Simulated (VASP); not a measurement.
As:

```xyz
4
Lattice="4.9987 0.0000 0.0000 -2.4994 4.3290 0.0000 0.0000 0.0000 4.6708" Properties=species:S:1:pos:R:3 pbc="T T T"
As    0.0000    2.8860    0.0000
As    2.4994    1.4430    0.0000
As    0.0000    0.0000    2.3354
As    0.0000    0.0000    0.0000
```

The cell was generated, and may not be a known phase.

* Program: VASP 6.6.1
* Task: relaxation of cell and atoms
* Functional: PBE
* Potentials or basis: VASP PAW PBE potentials, release 64 (As)
* Cutoff: 500 eV
* k mesh: 6 × 6 × 4
* Occupations: gaussian, width 0.1 eV
* Spin: no spin polarisation

At the start: pressure 2.3 GPa; volume 25.27 Å³/atom.

Task: Where does the relaxation end?

Result: Over 5 steps the energy falls by 23.5 meV/atom and the volume is 26.00 Å³/atom (+2.9 %); space group P6/mmm (No. 191, to 0.1 Å) before and after.

The path:
| step | energy change (eV) | largest force (eV/Å) | pressure (GPa) | volume (Å³) |
| --- | --- | --- | --- | --- |
| 1 | 0.0000 | 0.0000 | 2.31 | 101.07 |
| 2 | -0.0740 | 0.0000 | -1.25 | 106.37 |
| 3 | -0.0934 | 0.0000 | -0.28 | 104.55 |
| 4 | -0.0933 | 0.0000 | -0.32 | 104.62 |
| 5 | -0.0941 | 0.0000 | -0.01 | 103.98 |

Final structure:
```cif
data_structure
_symmetry_space_group_name_H-M 'P 1'
_symmetry_Int_Tables_number 1
_cell_length_a 4.9703
_cell_length_b 4.9703
_cell_length_c 4.8602
_cell_angle_alpha 90.000
_cell_angle_beta 90.000
_cell_angle_gamma 120.000
_cell_volume 103.98
loop_
_atom_site_label
_atom_site_type_symbol
_atom_site_fract_x
_atom_site_fract_y
_atom_site_fract_z
_atom_site_occupancy
As1 As 0.33333 0.66667 0.00000 1
As2 As 0.66667 0.33333 0.00000 1
As3 As 0.00000 0.00000 0.50000 1
As4 As 0.00000 0.00000 0.00000 1
```

Run time: the PBE cell relaxation behind this (4 atoms in its input) needed 1.9 min of wall time on one MPI rank of AMD EPYC (Zen 3). Command: `mpirun -np 1 vasp_std > vasp.out`. The host was shared with other jobs.
